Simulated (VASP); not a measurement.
# Si3Ge (P1) in VASP: notebook, part 2 of 2

VASP 6.6.1. The steps go on from the part before.

## Step 3: Relaxation of cell and atoms, PBE

This run uses another cell than the first one, of 21.49 Å³/atom.

INCAR reads:

```
SYSTEM = Si3Ge
PREC = Accurate
ENCUT = 600
EDIFF = 1E-6
ISMEAR = 0
SIGMA = 0.1
LREAL = .FALSE.
LASPH = .TRUE.
NELM = 100
ALGO = Normal
ISIF = 3
LWAVE = .FALSE.
LCHARG = .FALSE.
GGA = PE
IBRION = 2
NSW = 80
EDIFFG = -0.025
```

KPOINTS reads:

```
Automatic mesh
0
G
  4 4 2
  0 0 0
```

POSCAR reads:

```
Si3Ge
1.0
    0.0124215746      3.8875657912      0.0226160986
   -0.0014109550      0.0319796413      5.5624081825
    7.9519457978      0.0248431491     -0.0019956632
Si Ge
6 2
Direct
    0.5119420425      0.4804374297      0.2264640427
    0.5347252992      0.4666493945      0.7268062121
    0.9768615756      0.7645411947      0.2671987533
    0.9585844854      0.7267732397      0.7698811544
    0.4563701590      0.2524717292      0.4939246714
    0.4682618983      0.2446197774      0.9936654146
    0.0666560884      0.0339715219      0.0362758834
    1.0265984517      1.0305357130      0.4857838682
```

Potentials or basis: VASP PAW PBE potentials, release 64 (Si, Ge_d).

Run with:

```
> cat potpaw_PBE.64/Si/POTCAR potpaw_PBE.64/Ge_d/POTCAR > POTCAR
> mpirun -np 1 vasp_std > vasp.out
```

OUTCAR:

```text
SYSTEM = Si3Ge
   PREC = Accurate
   ENCUT = 600
   EDIFF = 1E-6
   ISMEAR = 0
   LREAL = .FALSE.
   LASPH = .TRUE.
   NELM = 100
   ISIF = 3
   GGA = PE
   IBRION = 2
   NSW = 80
   EDIFFG = -0.025

 ion  position               nearest neighbor table
   1  0.512  0.480  0.226-   6 2.28   3 2.44   5 2.49   3 2.62
   2  0.535  0.467  0.727-   5 2.23   4 2.23   6 2.47   4 2.67
   3  0.977  0.765  0.267-   8 2.29   7 2.40   1 2.44   1 2.62
   4  0.959  0.727  0.770-   2 2.23   2 2.67   7 2.76   8 2.83
   5  0.456  0.252  0.494-   8 2.09   2 2.23   1 2.49   8 2.53
   6  0.468  0.245  0.994-   7 1.99   1 2.28   2 2.47   7 2.62
   7  0.067  0.034  0.036-   6 1.99   3 2.40   6 2.62   4 2.76
   8  0.027  0.031  0.486-   5 2.09   3 2.29   5 2.53   4 2.83

  LATTYP: Found a triclinic cell.
 ALAT       =     3.8876514201
 B/A-ratio  =     1.7361244823
 C/A-ratio  =     2.0454469796
 COS(alpha) =     0.0040400583
 COS(beta)  =     0.0063177358
 COS(gamma) =     0.5664639249

  Lattice vectors:

 A1 = (  -0.0124215746,  -3.8875657912,  -0.0226160986)
 A2 = (  -0.0138325296,  -3.8555861499,   5.5397920839)
 A3 = (  -7.9519457978,  -0.0248431491,   0.0019956632)

Analysis of symmetry for initial positions (statically):
=====================================================================
 Subroutine PRICEL returns:
 Original cell was already a primitive cell.

 Routine SETGRP: Setting up the symmetry group for a
 triclinic supercell.

 Subroutine GETGRP returns: Found  1 space group operations
 (whereof  1 operations were pure point group operations)
 out of a pool of  2 trial point group operations.

The static configuration has the point symmetry C_1 .

Analysis of symmetry for dynamics (positions and initial velocities):
=====================================================================
 Subroutine PRICEL returns:
 Original cell was already a primitive cell.

 Routine SETGRP: Setting up the symmetry group for a
 triclinic supercell.

 Subroutine GETGRP returns: Found  1 space group operations
 (whereof  1 operations were pure point group operations)
 out of a pool of  2 trial point group operations.

The dynamic configuration has the point symmetry C_1 .

 Subroutine INISYM returns: Found  1 space group operations
 (whereof  1 operations are pure point group operations),
 and found     1 'primitive' translations

----------------------------------------------------------------------------------------

                                     Primitive cell

  volume of cell :     171.9472

  direct lattice vectors                    reciprocal lattice vectors
     0.012421575  3.887565791  0.022616099    -0.000804035  0.257241547 -0.001479148
    -0.001410955  0.031979641  5.562408182     0.000048388 -0.001046058  0.179784275
     7.951945798  0.024843149 -0.001995663     0.125756649 -0.000402017  0.000034211

  length of vectors
     3.887651420  5.562500290  7.951984855     0.257247057  0.179787324  0.125757296

  position of ions in fractional coordinates (direct lattice)
     0.511942043  0.480437430  0.226464043
     0.534725299  0.466649395  0.726806212
     0.976861576  0.764541195  0.267198753
     0.958584485  0.726773240  0.769881154
     0.456370159  0.252471729  0.493924671
     0.468261898  0.244619777  0.993665415
     0.066656088  0.033971522  0.036275883
     0.026598452  0.030535713  0.485783868

  ion indices of the primitive-cell ions
   primitive index   ion index
                 1           1
[... 40 lines left out ...]
  0.250000  0.250000 -0.000000      2.000000
  0.500000  0.250000  0.000000      2.000000
[... 12 lines left out ...]
  0.250000  0.500000  0.500000      2.000000
  0.500000  0.500000  0.500000      1.000000
   k-points           NKPTS =     20   k-points in BZ     NKDIM =     20   number of bands    NBANDS=     31
   number of dos      NEDOS =    301   number of ions     NIONS =      8
   total plane-waves  NPLWV =  98304
   dimension x,y,z NGX =    32 NGY =   48 NGZ =   64
   dimension x,y,z NGXF=    64 NGYF=   96 NGZF=  128
   ions per type =               6   2
   NGX,Y,Z   is equivalent  to a cutoff of  13.68, 14.35, 13.38 a.u.
   NGXF,Y,Z  is equivalent  to a cutoff of  27.37, 28.69, 26.76 a.u.
 SYSTEM =  Si3Ge
   PREC   = accura    normal or accurate (medium, high low for compatibility)
   ISTART =      0    job   : 0-new  1-cont  2-samecut
   ICHARG =      2    charge: 1-file 2-atom 10-const
   ISPIN  =      1    spin polarized calculation?
   LNONCOLLINEAR =      F non collinear calculations
   LSORBIT =      F    spin-orbit coupling
   LASPH  =      T    aspherical Exc in radial PAW
   ENCUT  =  600.0 eV  44.10 Ry    6.64 a.u.   7.76 11.11 15.88*2*pi/ulx,y,z
   NELM   =    100;   NELMIN=  2; NELMDL= -5     # of ELM steps
   EDIFF  = 0.1E-05   stopping-criterion for ELM
   LREAL  =      F    real-space projection
   EDIFFG = -.3E-01   stopping-criterion for IOM
   NSW    =     80    number of steps for IOM
   IBRION =      2    ionic relax: 0-MD 1-quasi-New 2-CG
   NFREE  =      1    steps in history (QN), initial steepest desc. (CG)
   ISIF   =      3    stress and relaxation
   ISYM   =      2    0-nonsym 1-usesym 2-fastsym
   POTIM  = 0.5000    time-step for ionic-motion
   TEBEG  =    0.0;   TEEND  =   0.0 temperature during run
   PSTRESS=    0.0 pullay stress
   NELECT =      52.0000    total number of electrons
   NUPDOWN=      -1.0000    fix difference up-down
   EMIN   =  10.00;   EMAX   =-10.00  energy-range for DOS
   EFERMI =   0.00;   METHOD = LEGACY
   ISMEAR =     0;   SIGMA  =   0.10  broadening in eV -4-tet -1-fermi 0-gaus
   EFERMI_NEDOS =   21; number of points for ismear=-14 and -15
   IALGO  =     38    algorithm
   IMIX   =      4    mixing-type and parameters
     AMIX     =   0.40;   BMIX     =  1.00
     AMIX_MAG =   1.60;   BMIX_MAG =  1.00
  volume/ion in A,a.u.               =      21.49       145.04
  Fermi-wavevector in a.u.,A,eV,Ry     =   1.098865  2.076553 16.429085  1.207504
  Thomas-Fermi vector in A             =   2.235250
   LORBIT       =      0    0 simple, 1 ext, 2 COOP (PROOUT), +10 PAW based schemes
   GGA     = PE    functional components
   LHFCALC =     F    Hartree Fock is set to
   AEXX    =    0.0000 exact exchange contribution
   IVDW    =     0    specifies the selected vdW correction
   LEPSILON=     F    determine dielectric tensor
   LRPA    =     F    only Hartree local field effects (RPA)
 conjugate gradient relaxation of ions
 non-spin polarized calculation
 Gauss-broadening in eV      SIGMA  =   0.10
  energy-cutoff  :      600.00
  volume of cell :      171.95
 maximum number of plane-waves:      5766
   NGX = 15   NGY = 23   NGZ = 31

--------------------------------------- Ionic step        1  -------------------------------------------

 number of electron      52.0000001 magnetization

 Free energy of the ion-electron system (eV)
  ---------------------------------------------------
  ext. energy  EPLUGINS =         0.00000000
  ---------------------------------------------------
  free energy    TOTEN  =       -37.16024292 eV

  energy without entropy =      -37.15152871  energy(sigma->0) =      -37.15588581

------------------------ aborting loop because EDIFF is reached ----------------------------------------

  FORCE on cell =-STRESS in cart. coord.  units (eV):
  Direction    XX          YY          ZZ          XY          YZ          ZX
  --------------------------------------------------------------------------------------
  -------------------------------------------------------------------------------------
  Total       -0.8518526     10.2876511      3.9023528     -0.7565719     11.9685499      1.9178514
  in kB       -7.9374305     95.8587329     36.3615168     -7.0496191    111.5210867     17.8702415
  external PRESSURE =      41.4276064 kB  Pullay stress =       0.0000000 kB
[... 107 lines left out ...]
  FREE ENERGIE OF THE ION-ELECTRON SYSTEM (eV)
  ---------------------------------------------------
  free  energy   TOTEN  =       -39.8720563150 eV

  energy  without entropy=      -39.8695380316  energy(sigma->0) =      -39.87079717

[... ionic steps 4 to 19 ...]

--------------------------------------- Ionic step       20  -------------------------------------------

 number of electron      52.0000011 magnetization

------------------------ aborting loop because EDIFF is reached ----------------------------------------
[... 79 lines left out ...]
--------------------------------------- Ionic step       22  -------------------------------------------

 number of electron      52.0000011 magnetization

 Free energy of the ion-electron system (eV)
  ---------------------------------------------------
  ext. energy  EPLUGINS =         0.00000000
  ---------------------------------------------------
  free energy    TOTEN  =       -41.20402578 eV

  energy without entropy =      -41.20396433  energy(sigma->0) =      -41.20399506

 E-fermi :   5.6031     XC(G=0):  -9.4471

 val. band max:        5.3977068477   @ k =   0.0000   0.0000   0.0000
 cond. band min:       5.8054424729   @ k =   0.5000  -0.0000  -0.0000
 fundamental gap:      0.4077356252
 Fermi energy:         5.6031069582

 k-point     1 :       0.0000    0.0000    0.0000
  band No.  band energies     occupation
      1     -18.8191      2.00000
      2     -18.8184      2.00000
      3     -18.8155      2.00000
      4     -18.8154      2.00000
      5     -18.8150      2.00000
      6     -18.8120      2.00000
[... 704 lines left out ...]
  FREE ENERGIE OF THE ION-ELECTRON SYSTEM (eV)
  ---------------------------------------------------
  free  energy   TOTEN  =       -41.2040257829 eV

  energy  without entropy=      -41.2039643292  energy(sigma->0) =      -41.20399506

 reached required accuracy - stopping structural energy minimisation
```

Run time: 33 min. Hardware: 1 thread of Intel Xeon 6975P-C (Granite Rapids), shared host; peak memory 0.37 GiB.

Results:

- Free energy: -41.2040 eV
- Relaxed volume: 21.17 Å³/atom
- Relaxed cell: a = 3.933 Å, b = 5.475 Å, c = 7.866 Å, α = 90.00°, β = 89.98°, γ = 89.99°
- Space group after relaxing (to 0.1 Å): P-4m2 (No. 115)
- Energy gained by relaxing: 505.5 meV/atom
- Ionic steps: 22
- Pressure after relaxing: 0.1 GPa
- Largest force after relaxing: 0.016 eV/Å
- Band gap on the k mesh: 0.41 eV (least direct gap 0.58 eV)

Forces in eV/Å, atoms in the order of the input:
```
Si   0.005  0.004  0.005
Si   0.000  0.007 -0.006
Si   0.001  0.000 -0.004
Si   0.005 -0.008 -0.013
Si  -0.002 -0.005  0.007
Si   0.003 -0.013  0.003
Ge  -0.005  0.002  0.006
Ge  -0.007  0.013  0.003
```

The path:
| step | energy change (eV) | largest force (eV/Å) | pressure (GPa) | volume (Å³) |
| --- | --- | --- | --- | --- |
| 1 | 0.0000 | 8.5412 | 4.14 | 171.95 |
| 2 | -1.4960 | 3.1647 | -0.87 | 185.03 |
| 3 | -2.7118 | 2.2709 | -2.81 | 178.53 |
| 4 | -2.7159 | 2.2888 | -2.77 | 178.33 |
| 5 | -3.6131 | 1.4332 | -0.70 | 171.23 |
| 6 | -3.6473 | 1.4358 | 0.05 | 169.66 |
| 7 | -3.9009 | 0.8587 | 0.87 | 167.28 |
| 8 | -3.9180 | 0.7507 | 0.57 | 167.79 |
| 9 | -3.9687 | 0.3794 | -0.10 | 169.22 |
| 10 | -3.9694 | 0.3355 | -0.23 | 169.44 |
| 11 | -3.9948 | 0.2809 | -0.15 | 169.34 |
| 12 | -3.9982 | 0.2958 | -0.08 | 169.29 |
| 13 | -4.0154 | 0.1804 | 0.14 | 168.96 |
| 14 | -4.0200 | 0.2410 | 0.30 | 168.71 |
| 15 | -4.0322 | 0.2458 | -0.07 | 169.58 |
| 16 | -4.0327 | 0.2702 | -0.19 | 169.80 |
| 17 | -4.0407 | 0.1109 | -0.12 | 169.68 |
| 18 | -4.0411 | 0.1175 | -0.10 | 169.64 |
| 19 | -4.0431 | 0.0703 | 0.11 | 169.18 |
| 20 | -4.0432 | 0.0628 | 0.06 | 169.27 |
| 21 | -4.0437 | 0.0319 | 0.01 | 169.41 |
| 22 | -4.0438 | 0.0165 | 0.07 | 169.38 |

Final structure:
```
Si Ge
1.0
     0.00074    3.93291   -0.00068
     0.00041    0.00231    5.47474
     7.86635    0.00172   -0.00114
Si Ge
6 2
Direct
  0.49980 0.49977 0.24989
  0.50000 0.50026 0.74993
  0.99978 0.74380 0.25009
  0.00011 0.74423 0.75002
  0.49953 0.25603 0.50001
  0.50076 0.25602 0.99984
  0.00066 0.99990 0.00016
  0.99936 0.00000 0.50008
```

Levels at points of the mesh, in eV from the valence-band top:
| k point | band 23 | band 24 | band 25 | band 26 | band 27 | band 28 | band 29 | band 30 |
| --- | --- | --- | --- | --- | --- | --- | --- | --- |
| (0.00, 0.00, 0.00) | -1.30 | -0.05 | -0.05 | 0.00 | 0.58 | 0.75 | 2.03 | 2.22 |
| (0.50, 0.00, 0.00) | -2.83 | -2.76 | -1.60 | -1.30 | 0.41 | 0.87 | 0.87 | 1.03 |
| (0.00, 0.50, 0.00) | -1.51 | -1.21 | -1.16 | -1.14 | 0.83 | 0.88 | 1.16 | 1.29 |
| (0.50, 0.50, 0.00) | -1.51 | -1.21 | -1.16 | -1.15 | 0.88 | 1.28 | 3.27 | 3.27 |
| (0.00, 0.00, 0.50) | -1.59 | -1.59 | -0.38 | -0.38 | 1.11 | 1.11 | 2.58 | 2.58 |
| (0.50, 0.00, 0.50) | -2.84 | -2.84 | -2.65 | -2.65 | 1.81 | 1.81 | 2.01 | 2.01 |
| (0.00, 0.50, 0.50) | -1.82 | -1.82 | -1.52 | -1.52 | 1.86 | 1.86 | 2.10 | 2.10 |
| (0.50, 0.50, 0.50) | -2.16 | -2.16 | -2.14 | -2.14 | 2.82 | 2.82 | 3.13 | 3.13 |
